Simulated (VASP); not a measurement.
# Mn (P6_3/mmc) in VASP: notebook

Mn is run at these levels: r2SCAN; tasks: single point.

Everything below comes from runs of VASP 6.6.1. Logs are shortened: lines on timing, memory, paths and dates and some standing lists are left out, and cuts for length are marked.

## 1. The cell of the first run

The structure is hexagonal, space group P6_3/mmc (No. 194). Conventional cell: a = 2.492 Å, b = 2.492 Å, c = 8.063 Å, α = 90.00°, β = 90.00°, γ = 120.00°. Within 3.3 Å of Mn (site symmetry -3m) lie 12 Mn at 2.48 to 2.49 Å. Mn (site symmetry -6m2) has 12 Mn at 2.48 to 2.49 Å within 3.3 Å.

This isn't the form of Mn at room conditions, which is a 58-atom cubic cell.

## 2. Single point, r2SCAN (10.84 Å³/atom)

POSCAR

```
Mn
1.0
    2.4920001298      0.0000000000      0.0000000000
   -1.2460000649      2.1581354186      0.0000000000
    0.0000000000      0.0000000000      8.0627100311
Mn
4
Direct
    1.0000000000      1.0000000000      0.0000000000
    1.0000000000      0.0000000000      0.5000000000
    0.3333333333      0.6666666667      0.2500000000
    0.6666666667      0.3333333333      0.7500000000
```

INCAR.step1

```
PREC     = Accurate       # precision mode
ENCUT    = 520            # plane-wave cutoff, eV
ISMEAR   = -1             # smearing method
SIGMA    = 0.1            # smearing width, eV
LREAL    = F              # projectors in reciprocal space
LASPH    = T              # aspherical terms in the spheres
NELM     = 100            # most SCF steps
NBANDS   = 34             # bands
GGA      = PE             # functional
ALGO     = Normal         # electronic algorithm
EDIFF    = 1E-4           # SCF threshold, eV
LWAVE    = T              # write WAVECAR
LCHARG   = F              # write CHGCAR
```

INCAR.step2

```
PREC     = Accurate       # precision mode
ENCUT    = 520            # plane-wave cutoff, eV
EDIFF    = 1E-6           # SCF threshold, eV
ISMEAR   = -1             # smearing method
SIGMA    = 0.1            # smearing width, eV
LREAL    = F              # projectors in reciprocal space
LASPH    = T              # aspherical terms in the spheres
NELM     = 100            # most SCF steps
ALGO     = Normal         # electronic algorithm
ISIF     = 2              # what is computed and relaxed
LWAVE    = F              # write WAVECAR
LCHARG   = F              # write CHGCAR
METAGGA  = R2SCAN         # meta-GGA
LMIXTAU  = T            
NBANDS   = 34             # bands
ISTART   = 1
```

KPOINTS

```
Automatic mesh
0
Gamma
  16 16 5
```

Potentials or basis: VASP PAW PBE potentials, release 64 (Mn_pv).

Started as:

```bash
cat potpaw_PBE.64/Mn_pv/POTCAR > POTCAR
cp INCAR.step1 INCAR
mpirun -np 1 vasp_std > vasp.out
cp INCAR.step2 INCAR
mpirun -np 1 vasp_std > vasp.out
```

OUTCAR:

```text
PREC = Accurate
   ENCUT = 520
   EDIFF = 1E-6
   ISMEAR = -1
   LREAL = F
   LASPH = T
   NELM = 100
   ISIF = 2
   METAGGA = R2SCAN
   ISTART = 1

 ion  position               nearest neighbor table
   1  0.000  0.000  0.000-   3 2.48   4 2.48   3 2.48   4 2.48   4 2.48   3 2.48
   2  0.000  0.000  0.500-   3 2.48   4 2.48   3 2.48   4 2.48   4 2.48   3 2.48
   3  0.333  0.667  0.250-   1 2.48   2 2.48   1 2.48   2 2.48   1 2.48   2 2.48
   4  0.667  0.333  0.750-   1 2.48   2 2.48   1 2.48   2 2.48   1 2.48   2 2.48

  LATTYP: Found a hexagonal cell.
 ALAT       =     2.4920001298
 C/A-ratio  =     3.2354372436

  Lattice vectors:

 A1 = (   2.4920001298,   0.0000000000,   0.0000000000)
 A2 = (  -1.2460000649,   2.1581354186,   0.0000000000)
 A3 = (   0.0000000000,   0.0000000000,   8.0627100311)

Analysis of symmetry for initial positions (statically):
=====================================================================
 Subroutine PRICEL returns:
 Original cell was already a primitive cell.

 Routine SETGRP: Setting up the symmetry group for a
 hexagonal supercell.

 Subroutine GETGRP returns: Found 24 space group operations
 (whereof 12 operations were pure point group operations)
 out of a pool of 24 trial point group operations.

The static configuration has the point symmetry D_3d.
 The point group associated with its full space group is D_6h.

Analysis of symmetry for dynamics (positions and initial velocities):
=====================================================================
 Subroutine PRICEL returns:
 Original cell was already a primitive cell.

 Routine SETGRP: Setting up the symmetry group for a
 hexagonal supercell.

 Subroutine GETGRP returns: Found 24 space group operations
 (whereof 12 operations were pure point group operations)
 out of a pool of 24 trial point group operations.

The dynamic configuration has the point symmetry D_3d.
 The point group associated with its full space group is D_6h.

 Subroutine INISYM returns: Found 24 space group operations
 (whereof 12 operations are pure point group operations),
 and found     1 'primitive' translations

----------------------------------------------------------------------------------------

                                     Primitive cell

  volume of cell :      43.3618

  direct lattice vectors                    reciprocal lattice vectors
     2.492000130  0.000000000  0.000000000     0.401284088  0.231681476  0.000000000
    -1.246000065  2.158135419  0.000000000     0.000000000  0.463362953  0.000000000
     0.000000000  0.000000000  8.062710031     0.000000000  0.000000000  0.124027777

  length of vectors
     2.492000130  2.492000130  8.062710031     0.463362953  0.463362953  0.124027777

  position of ions in fractional coordinates (direct lattice)
     0.000000000  0.000000000  0.000000000
     0.000000000  0.000000000  0.500000000
     0.333333333  0.666666667  0.250000000
     0.666666667  0.333333333  0.750000000

  ion indices of the primitive-cell ions
   primitive index   ion index
                 1           1
                 2           2
                 3           3
                 4           4

----------------------------------------------------------------------------------------

 KPOINTS: Automatic mesh

Automatic generation of k-mesh.
 Grid dimensions read from file:
 generate k-points for:   16   16    5

 Generating k-lattice:

  Cartesian coordinates                     Fractional coordinates (reciprocal lattice)
     0.025080256  0.014480092  0.000000000     0.062500000  0.000000000  0.000000000
     0.000000000  0.028960185  0.000000000     0.000000000  0.062500000  0.000000000
     0.000000000  0.000000000  0.024805555     0.000000000  0.000000000  0.200000000

  Length of vectors
     0.028960185  0.028960185  0.024805555

  Shift w.r.t. Gamma in fractional coordinates (k-lattice)
     0.000000000  0.000000000  0.000000000

 Subroutine IBZKPT returns following result:
 ===========================================

 Found     90 irreducible k-points:

 Following reciprocal coordinates:
            Coordinates               Weight
  0.000000  0.000000  0.000000      1.000000
  0.062500  0.000000  0.000000      6.000000
  0.125000  0.000000  0.000000      6.000000
  0.187500  0.000000  0.000000      6.000000
  0.250000  0.000000  0.000000      6.000000
  0.312500  0.000000  0.000000      6.000000
[... 16 lines left out ...]
  0.187500  0.187500  0.000000      6.000000
  0.250000  0.187500  0.000000     12.000000
 [... further k-points ...]
   k-points           NKPTS =     90   k-points in BZ     NKDIM =     90   number of bands    NBANDS=     34
   number of dos      NEDOS =    301   number of ions     NIONS =      4
   total plane-waves  NPLWV =  24000
   dimension x,y,z NGX =    20 NGY =   20 NGZ =   60
   dimension x,y,z NGXF=    40 NGYF=   40 NGZF=  120
   ions per type =               4
   NGX,Y,Z   is equivalent  to a cutoff of  13.34, 13.34, 12.37 a.u.
   NGXF,Y,Z  is equivalent  to a cutoff of  26.68, 26.68, 24.74 a.u.
 SYSTEM =  unknown system
   PREC   = accura    normal or accurate (medium, high low for compatibility)
   ISTART =      1    job   : 0-new  1-cont  2-samecut
   ICHARG =      0    charge: 1-file 2-atom 10-const
   ISPIN  =      1    spin polarized calculation?
   LNONCOLLINEAR =      F non collinear calculations
   LSORBIT =      F    spin-orbit coupling
   LASPH  =      T    aspherical Exc in radial PAW
   ENCUT  =  520.0 eV  38.22 Ry    6.18 a.u.   4.63  4.63 14.99*2*pi/ulx,y,z
   NELM   =    100;   NELMIN=  2; NELMDL=  0     # of ELM steps
   EDIFF  = 0.1E-05   stopping-criterion for ELM
   LREAL  =      F    real-space projection
[... 7 lines left out ...]
   TEBEG  =    0.0;   TEEND  =   0.0 temperature during run
   PSTRESS=    0.0 pullay stress
   NELECT =      52.0000    total number of electrons
   NUPDOWN=      -1.0000    fix difference up-down
   EMIN   =  10.00;   EMAX   =-10.00  energy-range for DOS
   EFERMI =   0.00;   METHOD = LEGACY
   ISMEAR =    -1;   SIGMA  =   0.10  broadening in eV -4-tet -1-fermi 0-gaus
   EFERMI_NEDOS =   21; number of points for ismear=-14 and -15
   IALGO  =     38    algorithm
   IMIX   =      4    mixing-type and parameters
     AMIX     =   0.40;   BMIX     =  1.00
     AMIX_MAG =   1.60;   BMIX_MAG =  1.00
  volume/ion in A,a.u.               =      10.84        73.16
  Fermi-wavevector in a.u.,A,eV,Ry     =   1.739295  3.286792 41.159644  3.025148
  Thomas-Fermi vector in A             =   2.812164
   LORBIT       =      0    0 simple, 1 ext, 2 COOP (PROOUT), +10 PAW based schemes
   METAGGA = R2SCAN    functional components
   LHFCALC =     F    Hartree Fock is set to
   AEXX    =    0.0000 exact exchange contribution
   IVDW    =     0    specifies the selected vdW correction
   LEPSILON=     F    determine dielectric tensor
   LRPA    =     F    only Hartree local field effects (RPA)
 non-spin polarized calculation
  energy-cutoff  :      520.00
  volume of cell :       43.36
 maximum number of plane-waves:      1182
 NGX is ok and might be reduce to    20
   NGX =  9   NGY =  9   NGZ = 29

 number of electron      52.0000022 magnetization

 Free energy of the ion-electron system (eV)
  ---------------------------------------------------
  ext. energy  EPLUGINS =         0.00000000
  ---------------------------------------------------
  free energy    TOTEN  =       -57.12300023 eV

  energy without entropy =      -56.95500952  energy(sigma->0) =      -57.03900487

 E-fermi :  10.2208     XC(G=0): -15.3453

 val. band max:       10.2122837289   @ k =   0.4375   0.0625   0.4000
 cond. band min:      10.2349599388   @ k =   0.1250   0.0625   0.2000
 fundamental gap:      0.0226762100
 Fermi energy:        10.2207965851

 k-point     1 :       0.0000    0.0000    0.0000
  band No.  band energies     occupation
      1     -39.9445      2.00000
      2     -39.5883      2.00000
      3     -39.5243      2.00000
      4     -39.2661      2.00000
      5     -39.2660      2.00000
      6     -39.2162      2.00000
[... 26 lines left out ...]
     33      11.4100      0.00001
     34      11.4101      0.00001

 k-point     2 :       0.0625    0.0000    0.0000
  band No.  band energies     occupation
      1     -39.9346      2.00000
      2     -39.5907      2.00000
      3     -39.5277      2.00000
      4     -39.2876      2.00000
      5     -39.2730      2.00000
      6     -39.2326      2.00000
[... 26 lines left out ...]
     33      11.3995      0.00002
     34      11.4531      0.00001

 k-point     3 :       0.1250    0.0000    0.0000
  band No.  band energies     occupation
      1     -39.9058      2.00000
      2     -39.6006      2.00000
      3     -39.5425      2.00000
      4     -39.3474      2.00000
      5     -39.2925      2.00000
      6     -39.2760      2.00000
[... 26 lines left out ...]
     33      11.4053      0.00001
     34      11.5903      0.00000

 k-point     4 :       0.1875    0.0000    0.0000
  band No.  band energies     occupation
      1     -39.8610      2.00000
      2     -39.6264      2.00000
      3     -39.5815      2.00000
      4     -39.4333      2.00000
      5     -39.3575      2.00000
      6     -39.3294      2.00000
[... 26 lines left out ...]
     33      11.7423      0.00000
     34      11.8162      0.00000

 k-point     5 :       0.2500    0.0000    0.0000
  band No.  band energies     occupation
      1     -39.8076      2.00000
      2     -39.6736      2.00000
      3     -39.6538      2.00000
      4     -39.5302      2.00000
      5     -39.4699      2.00000
      6     -39.3722      2.00000
[... 621 lines left out ...]
 k-point    22 :       0.4375    0.1250    0.0000
  band No.  band energies     occupation
      1     -39.8801      2.00000
      2     -39.8783      2.00000
      3     -39.7528      2.00000
      4     -39.7381      2.00000
      5     -39.5348      2.00000
      6     -39.4987      2.00000
[... 26 lines left out ...]
     33      13.7115      0.00000
     34      14.6000      0.00000

 k-point    23 :       0.1875    0.1875    0.0000
  band No.  band energies     occupation
      1     -39.7405      2.00000
      2     -39.7275      2.00000
      3     -39.7218      2.00000
      4     -39.6099      2.00000
      5     -39.5891      2.00000
      6     -39.4425      2.00000
[... 26 lines left out ...]
     33      12.1844      0.00000
     34      12.7156      0.00000

 k-point    24 :       0.2500    0.1875    0.0000
  band No.  band energies     occupation
      1     -39.7860      2.00000
      2     -39.7739      2.00000
      3     -39.6719      2.00000
      4     -39.6705      2.00000
      5     -39.6450      2.00000
      6     -39.4866      2.00000
[... 26 lines left out ...]
     33      12.8679      0.00000
     34      13.5730      0.00000

 [... further k-points ...]

------------------------ aborting loop because EDIFF is reached ----------------------------------------

  FORCE on cell =-STRESS in cart. coord.  units (eV):
  Direction    XX          YY          ZZ          XY          YZ          ZX
  --------------------------------------------------------------------------------------
  -------------------------------------------------------------------------------------
  Total       -2.9009747     -2.9009747     -2.8831706     -0.0000000      0.0000000     -0.0000000
  in kB     -107.1881373   -107.1881373   -106.5302933     -0.0000000      0.0000000     -0.0000000
  external PRESSURE =    -106.9688559 kB  Pullay stress =       0.0000000 kB

 VOLUME and BASIS-vectors are now :
 -----------------------------------------------------------------------------
  energy-cutoff  :      520.00
  volume of cell :       43.36
      direct lattice vectors                 reciprocal lattice vectors
     2.492000130  0.000000000  0.000000000     0.401284088  0.231681476  0.000000000
    -1.246000065  2.158135419  0.000000000     0.000000000  0.463362953  0.000000000
     0.000000000  0.000000000  8.062710031     0.000000000  0.000000000  0.124027777

 POSITION                                       TOTAL-FORCE (eV/Angst)
 -----------------------------------------------------------------------------------
      0.00000      0.00000      0.00000        -0.000000      0.000000      0.000000
      0.00000      0.00000      4.03136        -0.000000      0.000000      0.000000
     -0.00000      1.43876      2.01568         0.000000     -0.000000     -0.000000
      1.24600      0.71938      6.04703        -0.000000      0.000000     -0.000000
 -----------------------------------------------------------------------------------
    total drift:                                0.000000     -0.000000      0.000000

  FREE ENERGIE OF THE ION-ELECTRON SYSTEM (eV)
  ---------------------------------------------------
  free  energy   TOTEN  =       -57.1230002301 eV

  energy  without entropy=      -56.9550095151  energy(sigma->0) =      -57.03900487
```

It took 17 min on 1 thread of Intel Xeon Platinum 8375C at 2.90GHz (Ice Lake), shared host; peak memory 0.23 GiB.

Results:

| Item | Value |
| --- | --- |
| Free energy | -57.1230 eV |
| Pressure | -10.7 GPa |
| Band gap on the k mesh | zero (bands 26 and 27 overlap by 2.09 eV) |

Levels at points of the mesh, in eV from the Fermi level:
```tsv
k point	band 24	band 25	band 26	band 27	band 28	band 29
(0.00, 0.00, 0.00)	-0.79	-0.79	-0.75	-0.75	0.32	0.32
(0.50, 0.00, 0.00)	0.14	0.16	1.19	1.80	1.84	1.88
```

Caveat: the cell stands under tension; the PAW data sets were made with another functional, which shifts forces and pressure a little; the run has no spin polarisation.

(Continued in part 2 of 3.)
